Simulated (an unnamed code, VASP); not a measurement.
## One calculation of LiNbO3, two programs

Contents of INCAR:

```
SYSTEM = LiNbO3
PREC     = Accurate       ! precision mode
ENCUT    = 600            ! plane-wave cutoff, eV
EDIFF    = 1E-6           ! SCF threshold, eV
ISMEAR   = 0              ! smearing method
SIGMA    = 0.02           ! smearing width, eV
LREAL    = .False.        ! projectors in reciprocal space
LASPH    = .True.         ! aspherical terms in the spheres
NELM     = 100            ! most SCF steps
ALGO     = Normal         ! electronic algorithm
ISIF     = 3              ! what is computed and relaxed
LWAVE    = .False.        ! write WAVECAR
LCHARG   = .False.        ! write CHGCAR
GGA      = PS             ! functional
IBRION   = 2              ! ionic algorithm
NSW      = 100            ! ionic steps
EDIFFG   = -0.005         ! ionic threshold
```

File KPOINTS:

```
regular mesh
0
Gamma
  6 6 6
  0 0 0
```

File POSCAR:

```
LiNbO3
1.0
    2.5980591253      1.4999901353      4.7382054880
   -2.5980591253      1.4999901353      4.7382054880
    0.0000000000     -2.9999802707      4.7382054880
Li Nb O
2 2 6
Direct
    0.3565096465      0.3565096465      0.3565096465
    0.6434903535      0.6434903535      0.6434903535
    0.1446257103      0.1446257103      0.1446257103
    0.8553742897      0.8553742897      0.8553742897
    0.5607643364      0.9573277552      0.2149603538
    0.2149603538      0.5607643364      0.9573277552
    0.9573277552      0.2149603538      0.5607643364
    0.4392356636      0.0426722448      0.7850396462
    0.7850396462      0.4392356636      0.0426722448
    0.0426722448      0.7850396462      0.4392356636
```

Input for the unnamed code:

```yaml
crystal:
  lattice:
    - [2.5980591253, 1.4999901353, 4.738205488]
    - [-2.5980591253, 1.4999901353, 4.738205488]
    - [0.0, -2.9999802707, 4.738205488]
  atoms:
    - { symbol: Li, position: [0.3565096465, 0.3565096465, 0.3565096465] }
    - { symbol: Li, position: [0.6434903535, 0.6434903535, 0.6434903535] }
    - { symbol: Nb, position: [0.1446257103, 0.1446257103, 0.1446257103] }
    - { symbol: Nb, position: [0.8553742897, 0.8553742897, 0.8553742897] }
    - { symbol: O, position: [0.5607643364, 0.9573277552, 0.2149603538] }
    - { symbol: O, position: [0.2149603538, 0.5607643364, 0.9573277552] }
    - { symbol: O, position: [0.9573277552, 0.2149603538, 0.5607643364] }
    - { symbol: O, position: [0.4392356636, 0.0426722448, 0.7850396462] }
    - { symbol: O, position: [0.7850396462, 0.4392356636, 0.0426722448] }
    - { symbol: O, position: [0.0426722448, 0.7850396462, 0.4392356636] }
basis:
  ecutwfc: 420
kpoints:
  mp_grid: { grid: [6, 6, 6] }
hamiltonian:
  xc: pbesol
scf:
  occupations: { method: gaussian, width: 0.02 }
output:
  forces: true
  stress: true
  eigenvalues: true
relax:
  adjacent_minimum: "off"
  f_tol: 0.005
  max_steps: 80
  cell: { stress_tol: 0.05 }
```

Alike in both runs: task relaxation of cell and atoms; functional PBEsol; k mesh 6 × 6 × 6; occupations gaussian, width 0.02 eV; no spin polarisation.

```csv
,VASP,unnamed code
version,VASP 6.6.1,unnamed code
potentials or method,"VASP PAW PBE potentials, release 64 (Li_sv, Nb_sv, O), cutoff 600 eV","scalar-relativistic, plane waves, PAW"
valence electrons in the cell,68,68
```

```csv
,VASP,unnamed code,unnamed code less VASP
"gap on the k mesh at the Fermi level, each at its own relaxed structure (eV)",3.96,3.98,+0.018
relaxed volume (Å³/atom),10.99,11.05,+0.059
relaxed cell length with the largest relative difference (Å),5.584,5.599,+0.0143
```

VASP's potentials were made for PBE, not for PBEsol.

Noted on VASP's run: the cutoff is short for stress, so the pressure is rough.

How long it took:

- unnamed code: 12 s of wall time on 4 threads of an Intel Xeon Platinum 8488C (Sapphire Rapids), started by `dft run input.yaml --threads 4 --pin off --max-ram 10240MiB --backend cpu --events-out ev --progress --plain --runs-dir out`.

Each time is that of a single run on a host shared with other jobs, which can slow it. The unnamed code's time covers its whole relaxation, of 6 steps. The unnamed code was a development build. These times show the scale of the cost.
